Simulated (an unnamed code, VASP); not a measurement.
## Sr in VASP and in the unnamed code

```
Sr
1.0
     4.26498    0.00000    0.00000
    -2.13249    3.69358    0.00000
     0.00000    0.00000    7.02361
Sr
2
Direct
  0.33333 0.66667 0.25000
  0.66667 0.33333 0.75000
```

Alike in both runs: functional PBE; k mesh 11 × 11 × 6; occupations fermi-dirac, width 0.05 eV; no spin polarisation.

The unnamed code relaxed the structure, and its values are those at the end. VASP's run is a single point on that final structure, the one shown.

```csv
,VASP,unnamed code
version,VASP 6.6.1,unnamed code
potentials or method,"VASP PAW PBE potentials, release 64 (Sr_sv)","PAW with the unnamed code's default frozen-core files, scalar-relativistic"
plane-wave cutoff (eV),520,420
valence electrons in the cell,20,20
```

|  | VASP | unnamed code | unnamed code less VASP |
| --- | --- | --- | --- |
| pressure (GPa) | 0.0 | 0.0 | 0.00 |

Cost of the runs:

|  | VASP | unnamed code |
| --- | --- | --- |
| wall time | not given | 28 s |
| run on | 1 core | 1 thread |
| processor | Intel Xeon 8259CL | Arm Neoverse N1 |
| launch command | `mpirun -np 1 vasp_std > vasp.out` | `dft run input.yaml --threads 1 --pin off --max-ram 3072MiB --backend cpu --events-out ev --progress --plain --runs-dir out` |

Each run was timed once on a shared host, so it is rough. The unnamed code's time covers its whole relaxation, of 4 steps. The unnamed code was a development build. These times show the scale of the cost.
